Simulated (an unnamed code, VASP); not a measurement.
**C: VASP beside the unnamed code**

```
C
1.0
     0.00000    1.97987    1.73487
     1.58257    0.00000    1.73487
     1.58257    1.97987    0.00000
C
2
Direct
  0.50000 0.50000 0.50000
  0.75000 0.75000 0.75000
```

Change from the starting cell: strain +e along x and -e along y -0.1125, strain +e along z and -e/2 along x and y -0.0175.

Alike in both runs: task single point; functional LDA; k mesh 12 × 12 × 12; occupations gaussian, width 0.05 eV; no spin polarisation.

```csv
,VASP,unnamed code
version,VASP 6.6.1,unnamed code
potentials or method,"VASP PAW LDA potentials, release 64 (C), cutoff 520 eV","scalar-relativistic, plane waves, PAW"
valence electrons in the cell,8,8
```

The unnamed code gave:

- gap on the k mesh at the Fermi level (eV): 0.34
- least direct gap on the mesh (eV): 3.21
- pressure (GPa): 6.9
- traceless stress, the component that is largest in VASP (GPa): -130.08

**Question.** Estimate VASP's values.

**Answer.** gap on the k mesh at the Fermi level (eV): 0.32; least direct gap on the mesh (eV): 3.21; pressure (GPa): 8.6; traceless stress, the component that is largest in VASP (GPa): -129.90.

LDA's correlation is that of Perdew and Zunger in VASP and of Perdew and Wang (1992) in the unnamed code.

How long it took:

- unnamed code: 2 s of wall time on 1 thread of an Arm Neoverse V2, started by `dft run input.yaml --threads 1 --pin off --max-ram 2048MiB --backend cpu --events-out ev --progress --plain --runs-dir out`.

Each run was timed once on a host shared with other jobs, which can slow it. A run may also have computed things that aren't shown. The unnamed code was a development build. These times show the scale of the cost.
